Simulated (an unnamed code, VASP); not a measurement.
# One calculation of PtAuC4N4, two programs

```
Pt C Au N
1.0
     5.88262    0.00000    0.00000
     0.00000    5.88262    0.00000
     0.00000    0.00000    5.88262
Pt C Au N
1 4 1 4
Direct
  0.00000 0.00000 0.00000
  0.18814 0.18814 0.18814
  0.18814 0.81186 0.81186
  0.81186 0.18814 0.81186
  0.81186 0.81186 0.18814
  0.50000 0.50000 0.50000
  0.30297 0.30297 0.30297
  0.30297 0.69703 0.69703
  0.69703 0.30297 0.69703
  0.69703 0.69703 0.30297
```

Alike in both runs: task single point; functional PBE; k mesh 4 × 4 × 4; occupations gaussian, width 0.1 eV; no spin polarisation.

|  | VASP | unnamed code |
| --- | --- | --- |
| version | VASP 6.6.1 | unnamed code |
| potentials or method | VASP PAW PBE potentials, release 64 (Pt_sv_GW, C, Au_sv_GW, N) | scalar-relativistic, plane waves, PAW |
| plane-wave cutoff (eV) | 700 | 420 |
| valence electrons in the cell | 73 | 73 |

|  | VASP | unnamed code | unnamed code less VASP |
| --- | --- | --- | --- |
| gap on the k mesh at the Fermi level (eV) | none | none | - |
| pressure (GPa) | 7.5 | 7.4 | -0.15 |
| rms of the force components (eV/Å) | 0.077 | 0.102 | +0.0251 |

Atom by atom the forces differ by 0.168 eV/Å (rms over components). A gap of «none» marks a metal or a gap that the smearing closes. One of these differences is far larger than is usual between the two programs; its cause wasn't traced. With one functional, cell and mesh, what is left measures potentials, basis and numerics.

Spin-orbit coupling is off throughout. Noted on VASP's run: the standard files for N, O and F lose accuracy on very short bonds.

Cost of the runs:

|  | VASP | unnamed code |
| --- | --- | --- |
| wall time | not given | 4 s |
| run on | 1 core | 1 thread |
| processor | Intel Xeon 6975P-C (Granite Rapids) | Intel Xeon 6975P-C (Granite Rapids) |
| launch command | `mpirun -np 1 vasp_std > vasp.out` | `dft run input.yaml --threads 1 --pin off --max-ram 2560MiB --backend cpu --events-out ev --progress --plain --runs-dir out` |

Each run was timed once on a shared host, so it is rough. A time includes anything else that the run computed. The unnamed code was a development build.
